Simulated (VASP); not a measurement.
Here is a VASP 6.6.1 calculation.

POSCAR

```
Mg2BeS3
1.0
    5.7984597599     -3.3455105439      0.0000000000
    5.7984597599      3.3455105439      0.0000000000
    0.0000000000      0.0000000000      6.1337006430
Mg Be S
4 2 6
Direct
    0.4888516806      0.8340839998      0.9983579375
    0.5111483194      0.1659160002      0.4983579375
    0.1659160002      0.5111483194      0.9983579375
    0.8340839998      0.4888516806      0.4983579375
    0.1559791056      0.8440208944      0.4954658061
    0.8440208944      0.1559791056      0.9954658061
    0.1661090979      0.5340104355      0.5968206720
    0.4659895645      0.8338909021      0.5968206720
    0.8690968861      0.1309031139      0.6461769750
    0.8338909021      0.4659895645      0.0968206720
    0.5340104355      0.1661090979      0.0968206720
    0.1309031139      0.8690968861      0.1461769750
```

INCAR.step1

```
PREC     = Accurate       # precision mode
ENCUT    = 660            # plane-wave cutoff, eV
ISMEAR   = 0              # smearing method
SIGMA    = 0.02           # smearing width, eV
LREAL    = F              # projectors in reciprocal space
LASPH    = T              # aspherical terms in the spheres
NELM     = 120            # most SCF steps
NBANDS   = 36             # bands
GGA      = PE             # functional
ALGO     = Normal         # electronic algorithm
EDIFF    = 1E-5           # SCF threshold, eV
LWAVE    = T              # write WAVECAR
LCHARG   = F              # write CHGCAR
GGA_COMPAT= F
```

The input INCAR.step2:

```
PREC     = Accurate       # precision mode
ENCUT    = 660            # plane-wave cutoff, eV
EDIFF    = 1E-6           # SCF threshold, eV
ISMEAR   = 0              # smearing method
SIGMA    = 0.02           # smearing width, eV
LREAL    = F              # projectors in reciprocal space
LASPH    = T              # aspherical terms in the spheres
NELM     = 120            # most SCF steps
ALGO     = Normal         # electronic algorithm
ISIF     = 2              # what is computed and relaxed
LWAVE    = F              # write WAVECAR
LCHARG   = F              # write CHGCAR
METAGGA  = R2SCAN         # meta-GGA
LMIXTAU  = T            
NBANDS   = 36             # bands
ISTART   = 1            
GGA_COMPAT= F
```

File KPOINTS:

```
regular mesh
0
Gamma
  4 4 4
```

Potentials or basis: VASP PAW PBE potentials, release 64 (Mg, Be, S).

The run is started by

```sh
$ cat potpaw_PBE.64/Mg/POTCAR potpaw_PBE.64/Be/POTCAR potpaw_PBE.64/S/POTCAR > POTCAR
$ cp INCAR.step1 INCAR
$ mpirun -np 1 vasp_std > vasp.out
$ cp INCAR.step2 INCAR
$ mpirun -np 1 vasp_std > vasp.out
```

Q: Predict the pressure.

A: -1.1 GPa.

Q: Predict the band gap on the k mesh.

A: 4.42 eV.

Q: Predict the largest force.

A: 0.138 eV/Å.

Forces on the atoms (eV/Å):
```
Mg   0.004 -0.003 -0.011
Mg  -0.004  0.003 -0.011
Mg  -0.004 -0.003 -0.011
Mg   0.004  0.003 -0.011
Be   0.000  0.003 -0.004
Be   0.000 -0.003 -0.004
S   -0.109 -0.062  0.056
S    0.109 -0.062  0.056
S    0.000  0.104 -0.084
S    0.109  0.062  0.056
S   -0.109  0.062  0.056
S    0.000 -0.104 -0.084
```

Caveat: the PAW data sets were made with another functional, which shifts forces and pressure a little. A k mesh can miss the band edges.

Timing: the r2SCAN single point behind this (12 atoms in its input) took 15 min on one MPI rank of virtual AMD Turin. The host was shared with other jobs, which can slow a run.
